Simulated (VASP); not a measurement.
# Al16O25 (a cell with a defect) in VASP: a series of runs, part 2 of 3

VASP 6.6.1. Earlier steps stand in the parts before.

## 3. Single point, PBE

File INCAR:

```
PREC = Accurate ; ENCUT = 520
EDIFF = 1E-6 ; ISMEAR = -1
SIGMA = 0.01 ; LREAL = Auto
LASPH = T ; NELM = 120
ALGO = Normal ; ISIF = 2
LWAVE = F ; LCHARG = F
GGA = PE ; NBANDS = 125
NELECT = 200.0 ; GGA_COMPAT = F
```

File KPOINTS:

```
Automatic mesh
0
Gamma
  1 1 1
  0.25 0.25 0.25
```

File POSCAR:

```
Al16O25
1.0
    2.4039417600      1.3879164200      4.3742070900
   -4.8078835200      2.7758328500      8.7484141900
    0.0000000000     -5.5516656900      8.7484141900
Al O
16 25
Direct
    0.6725502876      0.3205680245      0.3036704540
    0.8497428454      0.4340817124      0.4208128614
    0.1263992367      0.0952557194      0.0576202800
    0.3803526061      0.1758244578      0.1792624032
    0.6611955455      0.3240635046      0.8100924168
    0.8392889956      0.4305424324      0.9404233066
    0.1502482476      0.0789640671      0.5659805969
    0.3592542684      0.1849852091      0.6658253801
    0.6448440665      0.8326024463      0.3258850570
    0.8724383366      0.9332359929      0.4279743687
    0.1465506858      0.5912953801      0.0709576666
    0.3490187353      0.6919149973      0.1777980282
    0.6482822841      0.8308366537      0.8231528263
    0.8410051246      0.9432962177      0.9235074186
    0.1496359342      0.5764341127      0.5750337096
    0.3582002391      0.6779720224      0.6768586609
    0.4884484567      0.0277878285      0.3758018074
    1.0043072626      0.1007986501      0.3427066489
    0.0630907011      0.3861839338      0.2119752405
    0.7695701334      0.1855982528     -0.0079900792
    0.2616056949      0.2876078110      0.4607150704
    0.5252511317      0.5211678111      0.1146281920
    0.4534312442      0.0340281337      0.8671963244
    0.9647921831      0.1291789238      0.7550038578
    0.0501640620      0.3833103435      0.7102893417
    0.7396039162      0.2397796734      0.5339474455
    0.2710316664      0.2868067280      0.9357077907
    0.5582707890      0.4823374887      0.6198965559
    0.4442214830      0.5407863071      0.3724359142
    0.9317945525      0.6371942714      0.2786226398
    0.0558895613      0.8866009820      0.2198554882
    0.7516198198      0.7357140117      0.0235188174
    0.2596172385      0.7759802636      0.4763481237
    0.5344055125      0.9729446874      0.1311283948
    0.4460567510      0.5316098945      0.8786209347
    0.9424994768      0.6287614578      0.7802694635
    0.0636489825      0.8781808938      0.7159978758
    0.7560320096      0.7251130160      0.5292955185
    0.2336208775      0.8008594567      0.9654483067
    0.5614230604      0.9740740017      0.6269453333
    0.7700868122      0.2553264532      0.1498452418
```

Potentials or basis: VASP PAW PBE potentials, release 64 (Al, O).

The run is started by

```bash
cat potpaw_PBE.64/Al/POTCAR potpaw_PBE.64/O/POTCAR > POTCAR
mpirun -np 1 vasp_std > vasp.out
```

OUTCAR:

```text
PREC = Accurate
   ENCUT = 520
   EDIFF = 1E-6
   ISMEAR = -1
   LREAL = Auto
   LASPH = T
   NELM = 120
   ISIF = 2
   GGA = PE
   NELECT = 200.0

 ion  position               nearest neighbor table
   1  0.673  0.321  0.304-  41 1.78  21 1.88  18 1.89  22 2.00  19 2.02  26 2.20  29 2.22   2 2.80
                             4 2.81   8 2.89   6 2.96  12 2.96  10 3.12   2 3.32   3 3.34
   2  0.850  0.434  0.421-  28 1.88  30 1.89  26 1.90  21 1.91  29 1.95  19 2.01   1 2.80  15 2.81
                            11 2.82   7 2.84   5 3.17   9 3.27   1 3.32
   3  0.126  0.095  0.058-  41 1.84  20 1.87  23 1.89  31 1.92  27 1.96  34 2.08   6 2.67  14 2.85
                             4 2.89  10 2.95   4 3.03   8 3.19  12 3.25   1 3.34
   4  0.380  0.176  0.179-  20 1.84  17 1.89  19 1.92  18 1.93  34 2.03  27 2.36  41 2.40   9 2.74
                             1 2.81   3 2.89   5 2.94   3 3.03   7 3.13
   5  0.661  0.324  0.810-  20 1.77  27 1.80  28 1.84  24 1.88  25 1.95  35 2.12   8 2.78  16 2.82
                             6 2.86   4 2.94  14 3.10   2 3.17   6 3.31
   6  0.839  0.431  0.940-  27 1.84  41 1.87  36 1.90  22 1.91  35 1.99  25 2.21  20 2.48   3 2.67
                            11 2.78   5 2.86  15 2.92   1 2.96  13 3.26   5 3.31
   7  0.150  0.079  0.566-  17 1.85  24 1.86  37 1.88  26 1.88  21 2.05  40 2.06   8 2.72   2 2.84
                            14 2.85  10 2.87   4 3.13   8 3.23  16 3.26
   8  0.359  0.185  0.666-  26 1.84  25 1.87  23 1.90  21 1.99  40 1.99  24 1.99   7 2.72   5 2.78
                            13 2.84   1 2.89   3 3.19  15 3.21   7 3.23
   9  0.645  0.833  0.326-  30 1.85  33 1.87  34 1.88  17 1.97  38 2.00  31 2.01   4 2.74  10 2.77
                            12 2.81  16 2.81  10 3.15   2 3.27  14 3.28
  10  0.872  0.933  0.428-  18 1.78  33 1.85  40 1.86  17 1.90  31 2.03  38 2.07   9 2.77  15 2.84
                             7 2.87   3 2.95   1 3.12   9 3.15  13 3.21
  11  0.147  0.591  0.071-  32 1.87  35 1.88  22 1.90  19 1.91  30 1.98  39 1.99  12 2.70   6 2.78
                             2 2.82  14 2.82  16 3.24  12 3.25
  12  0.349  0.692  0.178-  22 1.79  31 1.82  29 1.85  32 1.89  30 2.06  39 2.09  11 2.70   9 2.81
                            13 2.83   1 2.96  15 3.22   3 3.25  11 3.25
  13  0.648  0.831  0.823-  40 1.84  39 1.88  36 1.89  23 1.95  32 1.98  37 1.99  14 2.71  12 2.83
                             8 2.84  16 2.84  10 3.21   6 3.26  14 3.29
  14  0.841  0.943  0.924-  39 1.83  24 1.86  34 1.88  23 1.95  32 1.99  37 2.09  13 2.71  11 2.82
                             3 2.85   7 2.85   5 3.10   9 3.28  13 3.29
[... 256 lines left out ...]
 maximum number of plane-waves:      9444
 NGX is ok and might be reduce to    40

 number of electron     200.0000000 magnetization

 Free energy of the ion-electron system (eV)
  ---------------------------------------------------
  ext. energy  EPLUGINS =         0.00000000
  ---------------------------------------------------
  free energy    TOTEN  =      -282.34269979 eV

  energy without entropy =     -282.34269979  energy(sigma->0) =     -282.34269979

 E-fermi :   8.3202     XC(G=0): -11.7403

 val. band max:        8.0606357607   @ k =   0.2500   0.2500   0.2500
 cond. band min:      12.6444590574   @ k =   0.2500   0.2500   0.2500
 fundamental gap:      4.5838232967
 Fermi energy:         8.3202342796

 k-point     1 :       0.2500    0.2500    0.2500
  band No.  band energies     occupation
      1     -12.9924      2.00000
      2     -12.0802      2.00000
      3     -12.0149      2.00000
      4     -11.9604      2.00000
      5     -11.8388      2.00000
      6     -11.6308      2.00000
[... 104 lines left out ...]
    111      15.7442      0.00000
    112      15.8341      0.00000
 [bands above 112 left out]

------------------------ aborting loop because EDIFF is reached ----------------------------------------

  FORCE on cell =-STRESS in cart. coord.  units (eV):
  Direction    XX          YY          ZZ          XY          YZ          ZX
  --------------------------------------------------------------------------------------
  -------------------------------------------------------------------------------------
  Total       42.4703899     35.9849932     40.2695699     -0.7807225     -6.1602662     -2.9646898
  in kB      194.2669812    164.6016442    184.2000461     -3.5711611    -28.1781333    -13.5610091
  external PRESSURE =     181.0228905 kB  Pullay stress =       0.0000000 kB

 VOLUME and BASIS-vectors are now :
 -----------------------------------------------------------------------------
  energy-cutoff  :      520.00
  volume of cell :      350.27
      direct lattice vectors                 reciprocal lattice vectors
     2.403941760  1.387916420  4.374207090     0.207991728  0.120084080  0.076204287
    -4.807883520  2.775832850  8.748414190    -0.103995864  0.060042040  0.038102144
     0.000000000 -5.551665690  8.748414190    -0.000000000 -0.120084080  0.038102144

 POSITION                                       TOTAL-FORCE (eV/Angst)
 -----------------------------------------------------------------------------------
      0.07552      0.13741      8.40297        -0.005866      0.002851     -0.013450
     -0.04428      0.04810     11.19592        -0.002146      0.008827     -0.026037
     -0.15412      0.11996      1.89032        -0.031761     -0.049103     -0.039048
      0.06900      0.02075      4.77019         0.084685      0.093877      0.076055
      0.03142     -2.68013     12.81427         0.033664      0.008592      0.022519
     -0.05240     -2.86094     15.66500        -0.067667     -0.033806      0.061331
[... 33 lines left out ...]
     -3.33361      0.00248     16.46216        -0.001851      0.049881      0.033608
      0.62366      0.94567      6.91313        -0.283559     -0.381648     -0.499551
 -----------------------------------------------------------------------------------
    total drift:                               -0.007383      0.004503     -0.003504

  FREE ENERGIE OF THE ION-ELECTRON SYSTEM (eV)
  ---------------------------------------------------
  free  energy   TOTEN  =      -282.3426997871 eV

  energy  without entropy=     -282.3426997871  energy(sigma->0) =     -282.34269979
```

stdout:

```text
POSCAR found type information on POSCAR AlO
 POSCAR found :  2 types and      41 ions
 scaLAPACK will be used
 LDA part: xc-table for (Slater+PW92), standard interpolation
 POSCAR, INCAR and KPOINTS ok, starting setup
 FFT: planning ... GRIDC
 FFT: planning ... GRID_SOFT
 FFT: planning ... GRID
 WAVECAR not read
 entering main loop
 the old and the new charge density differ
 old charge density:   198.00000 new  200.00000
    0.372E+01
```

Run time: 3.7 min. Hardware: 1 thread of Intel Xeon 8481C, shared host; peak memory 0.52 GiB.

What came out:

* Free energy: -282.3427 eV
* Largest force: 0.690 eV/Å

Forces on the atoms (eV/Å):
```
Al  -0.006  0.003 -0.013
Al  -0.002  0.009 -0.026
Al  -0.032 -0.049 -0.039
Al   0.085  0.094  0.076
Al   0.034  0.009  0.023
Al  -0.068 -0.034  0.061
Al   0.004  0.030 -0.094
Al   0.020  0.040 -0.124
Al   0.011 -0.010 -0.009
Al   0.014  0.044  0.033
Al  -0.018  0.018  0.037
Al  -0.001  0.021  0.081
Al  -0.014  0.019  0.038
Al  -0.048  0.015  0.054
Al   0.013 -0.025  0.018
Al   0.019 -0.016  0.023
O    0.052 -0.008  0.009
O    0.071  0.117  0.046
O    0.007  0.076 -0.081
O    0.218  0.040 -0.231
O   -0.026  0.028 -0.026
O   -0.034  0.081  0.101
O   -0.070  0.068  0.065
O   -0.029  0.080 -0.094
O    0.091 -0.035  0.092
O   -0.024  0.040 -0.069
O   -0.130 -0.298  0.347
O    0.045 -0.031  0.003
O   -0.001  0.005  0.031
O    0.023  0.000 -0.013
O    0.008 -0.025  0.002
O   -0.027  0.043  0.043
O    0.026 -0.017  0.007
O    0.026 -0.048 -0.049
O    0.042  0.008  0.064
O   -0.002  0.006  0.038
O    0.010  0.014 -0.003
O    0.032 -0.024  0.004
O   -0.034  0.043  0.042
O   -0.002  0.050  0.034
O   -0.284 -0.382 -0.500
```

Levels at points of the mesh, in eV from the Fermi level:
| k point | band 98 | band 99 | band 100 | band 101 | band 102 | band 103 |
| --- | --- | --- | --- | --- | --- | --- |
| (0.25, 0.25, 0.25) | -1.59 | -1.09 | -0.26 | 4.32 | 6.25 | 6.62 |

Caveat: the k points lie up to 1.22 Å⁻¹ apart, too coarse for converged energies, forces and pressures; the cell carries a net charge on a neutralising background, which shifts energy and pressure; the cell is charged against a uniform background, so pressure and absolute levels hang on convention.

## 4. Single point, PBE

File INCAR:

```
SYSTEM = Al16O25
ALGO = Normal
EDIFF = 1E-6
ENCUT = 520
GGA = PE
GGA_COMPAT = .False.
ISIF = 2
ISMEAR = -1
LASPH = .True.
LCHARG = .True.
LELF = .True.
LREAL = Auto
LVHAR = .True.
LWAVE = .False.
NBANDS = 125
NELECT = 200.0
NELM = 120
PREC = Accurate
SIGMA = 0.01
```

KPOINTS is that of step 3.

File POSCAR:

```
Al16O25
1.0
    2.4039417600      1.3879164200      4.3742070900
   -4.8078835200      2.7758328500      8.7484141900
    0.0000000000     -5.5516656900      8.7484141900
Al O
16 25
Direct
    0.6284344418      0.3333073256      0.2879323060
    0.8320345975      0.4247566951      0.4257046803
    0.1684569738      0.0768006863      0.0689128434
    0.3723643668      0.1899628491      0.1753471462
    0.6709693063      0.3203649025      0.8200296978
    0.8407477803      0.4321946840      0.9349550461
    0.1565432271      0.0778866209      0.5712554273
    0.3666138092      0.1820285874      0.6697147245
    0.6601215433      0.8249086585      0.3209667479
    0.8636623302      0.9298548776      0.4242328296
    0.1730011156      0.5574065169      0.0873740309
    0.3776947047      0.6936809220      0.1701413640
    0.6679263345      0.8312541249      0.8224732339
    0.8752297562      0.9321293542      0.9248244254
    0.1468004585      0.5794736376      0.5763682297
    0.3629824494      0.6770169566      0.6750604988
    0.4546918168      0.0268200438      0.3766673488
    0.9669170404      0.1197710488      0.2774777040
   -0.0237911552      0.3830988086      0.2337385202
    0.8247754124      0.1823039291     -0.0029046106
    0.2509615802      0.2845811503      0.4710295161
    0.5961021894      0.5373202025      0.0873114688
    0.4777285158      0.0353023380      0.8665800337
    0.9673694751      0.1284294588      0.7629223238
    0.0642459284      0.3810413589      0.7188583252
    0.7554257577      0.2217854324      0.5363754355
    0.2531942454      0.2845144260      0.9717029522
    0.5636045136      0.4740650261      0.6259237183
    0.4234507928      0.5454799463      0.3793024616
    0.9540663820      0.6217386518      0.2783737453
    0.0618896526      0.8783424355      0.2246845399
    0.7864377140      0.7365162753      0.0227535113
    0.2608290947      0.7816135598      0.4712143570
    0.5613550568      0.9708733258      0.1266911610
    0.4543073165      0.5302352520      0.8742846356
    0.9553032833      0.6316728439      0.7723196213
    0.0804804862      0.8758232982      0.7159185175
    0.7554403849      0.7253523664      0.5279687583
    0.2601891270      0.8077064454      0.9643584728
    0.5758524100      0.9752161500      0.6210815335
    0.5041598757      0.3296028226      0.1595690666
```

The run is started by

```bash
cat potpaw_PBE.64/Al/POTCAR potpaw_PBE.64/O/POTCAR > POTCAR
mpirun -np 1 vasp_std > vasp.out
```

Wall time 4.9 min (1 thread of Intel Xeon 8481C, shared host); peak memory 0.52 GiB.

It converged, with:

| Quantity | Value |
| --- | --- |
| Free energy | -282.5970 eV |
| Largest force | 0.024 eV/Å |

Forces on the atoms (eV/Å):
```
Al   0.002 -0.010  0.014
Al   0.003  0.003  0.013
Al   0.001  0.000 -0.006
Al   0.002 -0.006 -0.013
Al  -0.005 -0.005 -0.009
Al   0.002 -0.004  0.008
Al   0.006 -0.001 -0.014
Al  -0.001 -0.003  0.009
Al  -0.001 -0.001 -0.005
Al   0.003 -0.005  0.005
Al  -0.008  0.010 -0.009
Al   0.006 -0.004  0.008
Al   0.011 -0.001 -0.010
Al  -0.006  0.004  0.011
Al  -0.004 -0.007 -0.005
Al   0.004 -0.004  0.013
O    0.002 -0.001  0.000
O    0.002  0.001  0.008
O    0.008  0.006  0.006
O    0.005 -0.005  0.007
O    0.001  0.002  0.005
O    0.004  0.000 -0.024
O   -0.003  0.001  0.001
O   -0.003 -0.003 -0.001
O   -0.005  0.003 -0.001
O   -0.004 -0.001 -0.005
O    0.008  0.005  0.003
O    0.003  0.001 -0.003
O   -0.001  0.006 -0.007
O   -0.005  0.001  0.010
O   -0.008  0.004  0.003
O   -0.002 -0.003  0.003
O    0.000  0.004 -0.007
O   -0.001 -0.001  0.004
O   -0.006  0.010 -0.009
O   -0.001  0.002 -0.001
O   -0.003  0.002  0.000
O    0.000  0.001  0.001
O    0.003 -0.009  0.001
O    0.000 -0.001 -0.002
O   -0.005  0.008 -0.003
```

Levels at points of the mesh, in eV from the Fermi level:
```csv
k point,band 97,band 98,band 99,band 100,band 101,band 102,band 103,band 104
"(0.25, 0.25, 0.25)",-1.67,-1.30,-0.69,-0.26,4.69,6.71,6.80,7.00
```

Caveat: the k points lie up to 1.22 Å⁻¹ apart, too coarse for converged energies, forces and pressures; the cell carries a net charge on a neutralising background, which shifts energy and pressure; the cell is charged against a uniform background, so pressure and absolute levels hang on convention.

(Part 2 of 3 ends here.)
